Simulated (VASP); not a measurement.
# Ir (Fm-3m) in VASP: a series of runs

Ir is run at these levels: r2SCAN; tasks: relaxation of volume and atoms at fixed shape, single point.

Everything below comes from runs of VASP 6.6.1. Logs are shortened: lines on timing, memory, paths and dates and some standing lists are left out, and cuts for length are marked.

## 1. The cell of the first run

It takes space group Fm-3m (No. 225, cubic). The conventional cell has a = 3.831 Å, b = 3.831 Å, c = 3.831 Å, α = 90.00°, β = 90.00°, γ = 90.00°. Within 3.6 Å of Ir (site symmetry m-3m) lie 12 Ir at 2.71 Å.

## 2. Relaxation of volume and atoms at fixed shape, r2SCAN

File POSCAR:

```
Ir
1.0
    2.7090680000      0.0000000000      0.0000000000
    1.3545340000      2.3461217086      0.0000000000
    1.3545340000      0.7820405695      2.2119447595
Ir
1
Direct
    0.0000000000      0.0000000000      0.0000000000
```

File INCAR.step1:

```
ALGO     = Normal         # electronic algorithm
EDIFF    = 1E-5           # SCF threshold, eV
EDIFFG   = -0.005         # ionic threshold
ENCUT    = 550            # plane-wave cutoff, eV
GGA      = PE             # functional
GGA_COMPAT= F            
IBRION   = 2              # ionic algorithm
ISIF     = 3              # what is computed and relaxed
ISMEAR   = -1             # smearing method
LASPH    = T              # aspherical terms in the spheres
LCHARG   = F              # write CHGCAR
LREAL    = F              # projectors in reciprocal space
LWAVE    = T              # write WAVECAR
NELM     = 120            # most SCF steps
NELMIN   = 4            
NSW      = 100            # ionic steps
PREC     = Accurate       # precision mode
SIGMA    = 0.05           # smearing width, eV
```

File INCAR.step2:

```
ALGO     = Normal         # electronic algorithm
EDIFF    = 1E-7           # SCF threshold, eV
EDIFFG   = -0.02          # ionic threshold
ENCUT    = 550            # plane-wave cutoff, eV
GGA_COMPAT= F            
IBRION   = 2              # ionic algorithm
ISIF     = 8              # what is computed and relaxed
ISMEAR   = -1             # smearing method
ISTART   = 1            
LASPH    = T              # aspherical terms in the spheres
LCHARG   = F              # write CHGCAR
LMIXTAU  = T            
LREAL    = F              # projectors in reciprocal space
LWAVE    = F              # write WAVECAR
METAGGA  = R2SCAN         # meta-GGA
NELM     = 120            # most SCF steps
NELMIN   = 4            
NSW      = 80             # ionic steps
PREC     = Accurate       # precision mode
SIGMA    = 0.05           # smearing width, eV
```

File KPOINTS:

```
k-points
0
Gamma
  10 10 10
```

Potentials or basis: VASP PAW PBE potentials, release 64 (Ir).

On the command line:

```console
cat potpaw_PBE.64/Ir/POTCAR > POTCAR
cp INCAR.step1 INCAR
mpirun -np 1 vasp_std > vasp.out
cp INCAR.step2 INCAR
mpirun -np 1 vasp_std > vasp.out
```

OUTCAR:

```text
EDIFF = 1E-7
   EDIFFG = -0.02
   ENCUT = 550
   IBRION = 2
   ISIF = 8
   ISMEAR = -1
   ISTART = 1
   LASPH = T
   LREAL = F
   METAGGA = R2SCAN
   NELM = 120
   NELMIN = 4
   NSW = 80
   PREC = Accurate

 ion  position               nearest neighbor table
   1  0.000  0.000  0.000-

  LATTYP: Found a face centered cubic cell.
 ALAT       =     3.8312007070

  Lattice vectors:

 A1 = (   2.7090680000,   0.0000000000,   0.0000000000)
 A2 = (   1.3545340000,   2.3461217086,   0.0000000000)
 A3 = (   1.3545340000,   0.7820405695,   2.2119447595)

Analysis of symmetry for initial positions (statically):
=====================================================================
 Subroutine PRICEL returns:
 Original cell was already a primitive cell.

 Routine SETGRP: Setting up the symmetry group for a
 face centered cubic supercell.

 Subroutine GETGRP returns: Found 48 space group operations
 (whereof 48 operations were pure point group operations)
 out of a pool of 48 trial point group operations.

The static configuration has the point symmetry O_h .

Analysis of symmetry for dynamics (positions and initial velocities):
=====================================================================
 Subroutine PRICEL returns:
 Original cell was already a primitive cell.

 Routine SETGRP: Setting up the symmetry group for a
 face centered cubic supercell.

 Subroutine GETGRP returns: Found 48 space group operations
 (whereof 48 operations were pure point group operations)
 out of a pool of 48 trial point group operations.

The dynamic configuration has the point symmetry O_h .

 Subroutine INISYM returns: Found 48 space group operations
 (whereof 48 operations are pure point group operations),
 and found     1 'primitive' translations

----------------------------------------------------------------------------------------

                                     Primitive cell

  volume of cell :      14.0587

  direct lattice vectors                    reciprocal lattice vectors
     2.709068000  0.000000000  0.000000000     0.369130638 -0.213117673 -0.150696952
     1.354534000  2.346121709  0.000000000     0.000000000  0.426235347 -0.150696952
     1.354534000  0.782040570  2.211944760     0.000000000  0.000000000  0.452090856

  length of vectors
     2.709068000  2.709068000  2.709068000     0.452090856  0.452090856  0.452090856

  position of ions in fractional coordinates (direct lattice)
[... 83 lines left out ...]
   ISIF   =      8    stress and relaxation
   ISYM   =      2    0-nonsym 1-usesym 2-fastsym
   POTIM  = 0.5000    time-step for ionic-motion
   TEBEG  =    0.0;   TEEND  =   0.0 temperature during run
   PSTRESS=    0.0 pullay stress
   NELECT =       9.0000    total number of electrons
   NUPDOWN=      -1.0000    fix difference up-down
   EMIN   =  10.00;   EMAX   =-10.00  energy-range for DOS
   EFERMI =   0.00;   METHOD = LEGACY
   ISMEAR =    -1;   SIGMA  =   0.05  broadening in eV -4-tet -1-fermi 0-gaus
   EFERMI_NEDOS =   21; number of points for ismear=-14 and -15
   IALGO  =     38    algorithm
   IMIX   =      4    mixing-type and parameters
     AMIX     =   0.40;   BMIX     =  1.00
     AMIX_MAG =   1.60;   BMIX_MAG =  1.00
  volume/ion in A,a.u.               =      14.06        94.87
  Fermi-wavevector in a.u.,A,eV,Ry     =   1.410936  2.666283 27.085681  1.990741
  Thomas-Fermi vector in A             =   2.532839
   LORBIT       =      0    0 simple, 1 ext, 2 COOP (PROOUT), +10 PAW based schemes
   METAGGA = R2SCAN    functional components
   LHFCALC =     F    Hartree Fock is set to
   AEXX    =    0.0000 exact exchange contribution
   IVDW    =     0    specifies the selected vdW correction
   LEPSILON=     F    determine dielectric tensor
   LRPA    =     F    only Hartree local field effects (RPA)
 conjugate gradient relaxation of ions
 non-spin polarized calculation
  energy-cutoff  :      550.00
  volume of cell :       14.06
 maximum number of plane-waves:       424
 NGX is ok and might be reduce to    24

--------------------------------------- Ionic step        1  -------------------------------------------

 number of electron       9.0000000 magnetization

 Free energy of the ion-electron system (eV)
  ---------------------------------------------------
  ext. energy  EPLUGINS =         0.00000000
  ---------------------------------------------------
  free energy    TOTEN  =       -52.37403213 eV

  energy without entropy =      -52.36665567  energy(sigma->0) =      -52.37034390

------------------------ aborting loop because EDIFF is reached ----------------------------------------

  FORCE on cell =-STRESS in cart. coord.  units (eV):
  Direction    XX          YY          ZZ          XY          YZ          ZX
  --------------------------------------------------------------------------------------
  -------------------------------------------------------------------------------------
  Total        0.5874823      0.5874823      0.5874823      0.0000000     -0.0000000      0.0000000
  in kB       66.9515562     66.9515562     66.9515562      0.0000000     -0.0000000      0.0000000
  external PRESSURE =      66.9515562 kB  Pullay stress =       0.0000000 kB
[... 22 lines left out ...]
--------------------------------------- Ionic step        2  -------------------------------------------

 number of electron       9.0000000 magnetization

 E-fermi :   8.9369     XC(G=0): -14.7920

 val. band max:        8.8916157633   @ k =  -0.4000   0.5000   0.1000
 cond. band min:       8.9619614328   @ k =  -0.3000   0.3000   0.1000
 fundamental gap:      0.0703456695
 Fermi energy:         8.9368873794

 k-point     1 :       0.0000    0.0000    0.0000
  band No.  band energies     occupation
      1      -1.8073      2.00000
      2       5.3296      2.00000
      3       5.3296      2.00000
      4       5.3296      2.00000
      5       7.7055      2.00000
      6       7.7055      2.00000
      7      24.1092      0.00000
      8      29.5092      0.00000
[... 287 lines left out ...]
--------------------------------------- Ionic step        3  -------------------------------------------

 number of electron       9.0000000 magnetization

 Free energy of the ion-electron system (eV)
  ---------------------------------------------------
  ext. energy  EPLUGINS =         0.00000000
  ---------------------------------------------------
  free energy    TOTEN  =       -52.37887978 eV

  energy without entropy =      -52.37136638  energy(sigma->0) =      -52.37512308

 E-fermi :  10.0625     XC(G=0): -15.2496

 val. band max:       10.0153219556   @ k =  -0.4000   0.5000   0.1000
 cond. band min:      10.0831001724   @ k =  -0.3000   0.3000   0.1000
 fundamental gap:      0.0677782168
 Fermi energy:        10.0624855819

 k-point     1 :       0.0000    0.0000    0.0000
  band No.  band energies     occupation
      1      -1.4204      2.00000
      2       6.0544      2.00000
      3       6.0544      2.00000
      4       6.0544      2.00000
      5       8.7101      2.00000
      6       8.7101      2.00000
      7      25.1015      0.00000
      8      30.9093      0.00000
[... 281 lines left out ...]
  FREE ENERGIE OF THE ION-ELECTRON SYSTEM (eV)
  ---------------------------------------------------
  free  energy   TOTEN  =       -52.3788797840 eV

  energy  without entropy=      -52.3713663796  energy(sigma->0) =      -52.37512308

 reached required accuracy - stopping structural energy minimisation
```

Run time: 3.3 min. Hardware: 1 thread of Intel Xeon (Emerald Rapids), shared host; peak memory 0.16 GiB.

Results:

* Free energy: -52.3789 eV
* Relaxed volume: 14.30 Å³/atom
* Relaxed cell: a = 2.725 Å, b = 2.725 Å, c = 2.725 Å, α = 60.00°, β = 60.00°, γ = 60.00°
* Space group after relaxing (to 0.1 Å): Fm-3m (No. 225)
* Energy gained by relaxing: 4.8 meV/atom
* Ionic steps: 3
* Pressure after relaxing: -0.2 GPa
* Band gap on the k mesh: zero (an odd number of electrons rules out a gap without spin polarisation)

The path:
```
step  energy change (eV)  largest force (eV/Å)  pressure (GPa)  volume (Å³)
   1              0.0000                0.0000            6.70        14.06
   2              0.0661                0.0000          -21.35        15.29
   3             -0.0048                0.0000           -0.18        14.30
```

Final structure:
```
CELL_PARAMETERS angstrom
2.72477 0.00000 0.00000
1.36238 2.35972 0.00000
1.36238 0.78657 2.22477
ATOMIC_POSITIONS crystal
Ir 0.00000 0.00000 0.00000
```

Levels at points of the mesh, in eV from the Fermi level:
```tsv
k point	band 2	band 3	band 4	band 5	band 6	band 7
(0.00, 0.00, 0.00)	-4.01	-4.01	-4.01	-1.35	-1.35	15.04
(0.50, 0.00, 0.00)	-4.16	-4.16	-0.75	0.84	0.84	7.47
(0.50, 0.50, 0.00)	-7.58	0.74	1.46	1.46	1.70	10.84
```

Caveat: the PAW data sets were made with another functional, which shifts forces and pressure a little; spin-orbit coupling is left out, which moves the levels of the heavy elements. Zero-point motion and thermal expansion aren't in these numbers.

## 3. Single point, r2SCAN

This run uses another cell than the first one, of 14.21 Å³/atom.

File POSCAR:

```
Ir
1.0
    2.7184884093      0.0000000000      0.0000000000
    1.3592442047      2.3542800224      0.0000000000
    1.3592442047      0.7847600075      2.2196364915
Ir
1
Direct
    0.0000000000      0.0000000000      0.0000000000
```

File INCAR.step1:

```
SYSTEM = Ir
PREC = Accurate
ENCUT = 550
ISMEAR = -1
SIGMA = 0.05
LREAL = .FALSE.
LASPH = .TRUE.
NELM = 120
NBANDS = 10
GGA = PE
ALGO = Normal
EDIFF = 1E-5
LWAVE = .TRUE.
LCHARG = .FALSE.
GGA_COMPAT = .FALSE.
```

File INCAR.step2:

```
SYSTEM = Ir
PREC = Accurate
ENCUT = 550
EDIFF = 1E-6
ISMEAR = -1
SIGMA = 0.05
LREAL = .FALSE.
LASPH = .TRUE.
NELM = 120
ALGO = Normal
ISIF = 2
LWAVE = .FALSE.
LCHARG = .FALSE.
METAGGA = R2SCAN
LMIXTAU = .TRUE.
NBANDS = 10
ISTART = 1
GGA_COMPAT = .FALSE.
```

File KPOINTS:

```
regular mesh
0
G
  10 10 10
  0 0 0
```

Potentials or basis: VASP PAW PBE potentials, release 64 (Ir).

On the command line:

```console
cat potpaw_PBE.64/Ir/POTCAR > POTCAR
cp INCAR.step1 INCAR
mpirun -np 1 vasp_std > vasp.out
cp INCAR.step2 INCAR
mpirun -np 1 vasp_std > vasp.out
```

OUTCAR:

```text
SYSTEM = Ir
   PREC = Accurate
   ENCUT = 550
   EDIFF = 1E-6
   ISMEAR = -1
   LREAL = .FALSE.
   LASPH = .TRUE.
   NELM = 120
   ISIF = 2
   METAGGA = R2SCAN
   ISTART = 1

 ion  position               nearest neighbor table
   1  0.000  0.000  0.000-

  LATTYP: Found a face centered cubic cell.
 ALAT       =     3.8445231777

  Lattice vectors:

 A1 = (   2.7184884093,   0.0000000000,   0.0000000000)
 A2 = (   1.3592442047,   2.3542800224,   0.0000000000)
 A3 = (   1.3592442047,   0.7847600075,   2.2196364915)

Analysis of symmetry for initial positions (statically):
=====================================================================
 Subroutine PRICEL returns:
 Original cell was already a primitive cell.

 Routine SETGRP: Setting up the symmetry group for a
 face centered cubic supercell.

 Subroutine GETGRP returns: Found 48 space group operations
 (whereof 48 operations were pure point group operations)
 out of a pool of 48 trial point group operations.

The static configuration has the point symmetry O_h .

Analysis of symmetry for dynamics (positions and initial velocities):
=====================================================================
 Subroutine PRICEL returns:
 Original cell was already a primitive cell.

 Routine SETGRP: Setting up the symmetry group for a
 face centered cubic supercell.

 Subroutine GETGRP returns: Found 48 space group operations
 (whereof 48 operations were pure point group operations)
 out of a pool of 48 trial point group operations.

The dynamic configuration has the point symmetry O_h .

 Subroutine INISYM returns: Found 48 space group operations
 (whereof 48 operations are pure point group operations),
 and found     1 'primitive' translations

----------------------------------------------------------------------------------------

                                     Primitive cell
[... 106 lines left out ...]
   IALGO  =     38    algorithm
   IMIX   =      4    mixing-type and parameters
     AMIX     =   0.40;   BMIX     =  1.00
     AMIX_MAG =   1.60;   BMIX_MAG =  1.00
  volume/ion in A,a.u.               =      14.21        95.87
  Fermi-wavevector in a.u.,A,eV,Ry     =   1.406047  2.657044 26.898286  1.976968
  Thomas-Fermi vector in A             =   2.528447
   LORBIT       =      0    0 simple, 1 ext, 2 COOP (PROOUT), +10 PAW based schemes
   METAGGA = R2SCAN    functional components
   LHFCALC =     F    Hartree Fock is set to
   AEXX    =    0.0000 exact exchange contribution
   IVDW    =     0    specifies the selected vdW correction
   LEPSILON=     F    determine dielectric tensor
   LRPA    =     F    only Hartree local field effects (RPA)
 non-spin polarized calculation
  energy-cutoff  :      550.00
  volume of cell :       14.21
 maximum number of plane-waves:       444
 NGX is ok and might be reduce to    24

 number of electron       9.0000000 magnetization

 Free energy of the ion-electron system (eV)
  ---------------------------------------------------
  ext. energy  EPLUGINS =         0.00000000
  ---------------------------------------------------
  free energy    TOTEN  =       -52.37821308 eV

  energy without entropy =      -52.37075538  energy(sigma->0) =      -52.37448423

 E-fermi :  10.1838     XC(G=0): -15.2973

 val. band max:       10.1364655917   @ k =  -0.4000   0.5000   0.1000
 cond. band min:      10.2038611557   @ k =  -0.3000   0.3000   0.1000
 fundamental gap:      0.0673955640
 Fermi energy:        10.1837589260

 k-point     1 :       0.0000    0.0000    0.0000
  band No.  band energies     occupation
      1      -1.3770      2.00000
      2       6.1319      2.00000
      3       6.1319      2.00000
      4       6.1319      2.00000
      5       8.8182      2.00000
      6       8.8182      2.00000
      7      25.2067      0.00000
      8      31.0577      0.00000
      9      31.0577      0.00000
     10      31.0577      0.00000
[... 287 lines left out ...]
 k-point    24 :       0.4000    0.3000   -0.0000
  band No.  band energies     occupation
      1       2.5723      2.00000
      2       3.3219      2.00000
      3       7.3759      2.00000
      4       9.2284      2.00000
      5      10.8815      0.00000
      6      10.9930      0.00000
      7      23.5871      0.00000
      8      25.9105      0.00000
      9      26.8536      0.00000
     10      32.1608      0.00000

 [... further k-points ...]
[... 5 lines left out ...]
  --------------------------------------------------------------------------------------
  -------------------------------------------------------------------------------------
  Total        0.2213534      0.2213534      0.2213534      0.0000000      0.0000000      0.0000000
  in kB       24.9648740     24.9648740     24.9648740      0.0000000      0.0000000      0.0000000
  external PRESSURE =      24.9648740 kB  Pullay stress =       0.0000000 kB

 VOLUME and BASIS-vectors are now :
 -----------------------------------------------------------------------------
  energy-cutoff  :      550.00
  volume of cell :       14.21
      direct lattice vectors                 reciprocal lattice vectors
     2.718488409  0.000000000  0.000000000     0.367851486 -0.212379154 -0.150174740
     1.359244205  2.354280022  0.000000000     0.000000000  0.424758308 -0.150174740
     1.359244205  0.784760007  2.219636492     0.000000000  0.000000000  0.450524220

 POSITION                                       TOTAL-FORCE (eV/Angst)
 -----------------------------------------------------------------------------------
      0.00000      0.00000      0.00000        -0.000000      0.000000      0.000000
 -----------------------------------------------------------------------------------
    total drift:                               -0.000000     -0.000000      0.000000

  FREE ENERGIE OF THE ION-ELECTRON SYSTEM (eV)
  ---------------------------------------------------
  free  energy   TOTEN  =       -52.3782130783 eV

  energy  without entropy=      -52.3707553828  energy(sigma->0) =      -52.37448423
```

OUTCAR.step1:

```text
SYSTEM = Ir
   PREC = Accurate
   ENCUT = 550
   ISMEAR = -1
   LREAL = .FALSE.
   LASPH = .TRUE.
[... 529 lines left out ...]
 -----------------------------------------------------------------------------------
      0.00000      0.00000      0.00000         0.000000     -0.000000      0.000000
 -----------------------------------------------------------------------------------
    total drift:                                0.000000     -0.000000      0.000000

  FREE ENERGIE OF THE ION-ELECTRON SYSTEM (eV)
  ---------------------------------------------------
  free  energy   TOTEN  =        -8.8512022166 eV

  energy  without entropy=       -8.8423028109  energy(sigma->0) =       -8.84675251
```

OSZICAR.step1:

```text
N       E                     dE             d eps       ncg     rms          rms(c)
DAV:   1     0.532947756225E+02    0.53295E+02   -0.44968E+03   940   0.861E+02
DAV:   2    -0.843906243556E+01   -0.61734E+02   -0.58823E+02   966   0.205E+02
DAV:   3    -0.939656553077E+01   -0.95750E+00   -0.95536E+00  1124   0.315E+01
DAV:   4    -0.940459490566E+01   -0.80294E-02   -0.80283E-02  1078   0.267E+00
DAV:   5    -0.940475121142E+01   -0.15631E-03   -0.15630E-03  1062   0.354E-01    0.151E+01
DAV:   6    -0.894484832674E+01    0.45990E+00   -0.79092E-01  1036   0.109E+01    0.620E+00
DAV:   7    -0.885727214541E+01    0.87576E-01   -0.26861E-01  1126   0.587E+00    0.143E+00
DAV:   8    -0.885459502592E+01    0.26771E-02   -0.20791E-03  1016   0.475E-01    0.104E+00
DAV:   9    -0.885119655573E+01    0.33985E-02   -0.21654E-03  1058   0.649E-01    0.135E-02
DAV:  10    -0.885120221656E+01   -0.56608E-05   -0.13448E-05  1178   0.323E-02
   1 F= -.88512022E+01 E0= -.88467525E+01  d E =-.889941E-02
```

It took 46 s on 1 thread of Intel Xeon 8481C, shared host; peak memory 0.15 GiB.

Results:

- Free energy: -52.3782 eV
- Pressure: 2.5 GPa
- Band gap on the k mesh: zero (an odd number of electrons rules out a gap without spin polarisation)

Levels at points of the mesh, in eV from the Fermi level:
```
           k point  band 1  band 2  band 3  band 4  band 5  band 6  band 7  band 8  band 9
(0.00, 0.00, 0.00)  -11.56   -4.05   -4.05   -4.05   -1.37   -1.37   15.02   20.87   20.87
(0.50, 0.00, 0.00)   -8.45   -4.21   -4.21   -0.77    0.85    0.85    7.54   14.66   20.70
(0.50, 0.50, 0.00)   -8.24   -7.66    0.75    1.48    1.48    1.70   10.94   12.23   12.23
```

Caveat: the PAW data sets were made with another functional, which shifts forces and pressure a little; spin-orbit coupling is left out, which moves the levels of the heavy elements.

The gap in the log of VASP goes by the Fermi energy; the results here count the filled bands.